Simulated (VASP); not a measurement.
Cr: single point with PBE

Cr:

```
CELL_PARAMETERS angstrom
2.30761 0.00000 0.00000
0.00000 2.30761 0.00000
0.00000 0.00000 2.30761
ATOMIC_POSITIONS crystal
Cr 0.00000 0.00000 0.00000
```

| Item | Value |
| --- | --- |
| Program | VASP 6.6.1 |
| Task | single point |
| Functional | PBE |
| Potentials or basis | VASP PAW PBE potentials, release 64 (Cr_pv) |
| Cutoff | 500 eV |
| k mesh | 23 × 23 × 23 |
| Occupations | fermi-dirac, width 0.0612256 eV |
| Spin | no spin polarisation |
| Dipole correction | no |
| Further INCAR settings | ALGO = Normal; EDIFF = 1e-06; NBANDS = 12 |

```json
{
 "Pressure": "8.4 GPa",
 "Band gap on the k mesh": "zero (band 6 reaches 11.28 eV, above the bottom of band 7 at 9.51 eV)"
}
```

Levels at points of the mesh, in eV from the Fermi level:
| k point | band 3 | band 4 | band 5 | band 6 | band 7 | band 8 | band 9 | band 10 |
| --- | --- | --- | --- | --- | --- | --- | --- | --- |
| (0.00, 0.00, 0.00) | -42.48 | -7.50 | -3.35 | -3.35 | 2.60 | 2.60 | 2.60 | 7.56 |

Wall time 24 s on 1 thread of AMD EPYC 7R13 Processor (Zen 3) (shared host), peak memory 0.12 GiB.

Caveat: the run has no spin polarisation. Spin polarisation is off, so any magnetic state and its effect on volume and gap are missing.
